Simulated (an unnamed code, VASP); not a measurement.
**Gd in VASP and in the unnamed code**

The input INCAR:

```
PREC = Accurate
ENCUT = 520
EDIFF = 1E-6
ISMEAR = -1
SIGMA = 0.15
LREAL = False
LASPH = True
NELM = 150
ALGO = Normal
ISIF = 2
LWAVE = False
LCHARG = True
ISPIN = 2
MAGMOM = 7
LORBIT = 11
LMAXMIX = 6
GGA = CA
LELF = True
LVHAR = True
NBANDS = 19
```

File KPOINTS:

```
Automatic mesh
0
Gamma
  10 10 10
```

The input POSCAR:

```
Gd
1.0
    0.0000000000      2.6198468364      2.6198468364
    2.6198468364      0.0000000000      2.6198468364
    2.6198468364      2.6198468364      0.0000000000
Gd
1
Direct
    0.0000000000      0.0000000000      0.0000000000
```

Input for the unnamed code:

```yaml
crystal:
  lattice:
    - [0.0, 2.6198468364268868, 2.6198468364268868]
    - [2.6198468364268868, 0.0, 2.6198468364268868]
    - [2.6198468364268868, 2.6198468364268868, 0.0]
  atoms:
    - { symbol: Gd, position: [0.0, 0.0, 0.0], spin: 7.0 }
basis:
  ecutwfc: 500.0
kpoints:
  mp_grid:
    grid: [10, 10, 10]
hamiltonian:
  xc: lda
  pseudopotentials:
    kind: paw
magnetization:
  spin_polarized: true
scf:
  occupations:
    method: fermi_dirac
    width: 0.15
output:
  stress: true
```

Alike in both runs: task single point; functional LDA; k mesh 10 × 10 × 10; occupations fermi-dirac, width 0.15 eV; collinear spin.

|  | VASP | unnamed code |
| --- | --- | --- |
| version | VASP 6.6.1 | unnamed code |
| potentials or method | VASP PAW PBE potentials, release 64 (Gd), cutoff 520 eV | plane waves, PAW |
| valence electrons in the cell | 18 | 18 |

The unnamed code gave:

- pressure (GPa): -5.0
- net moment per atom (μB): 7.35
- size of the moment on the site where the two differ most (μB): 7.15

Which values does VASP return?

Pressure (GPa): -4.8; net moment per atom (μB): 7.26; size of the moment on the site where the two differ most (μB): 6.79.

VASP's potentials were made for PBE, not for LDA. LDA's correlation is that of Perdew and Zunger in VASP and of Perdew and Wang (1992) in the unnamed code. Site moments also hang on the region over which each program counts them.

Spin-orbit coupling is off throughout.
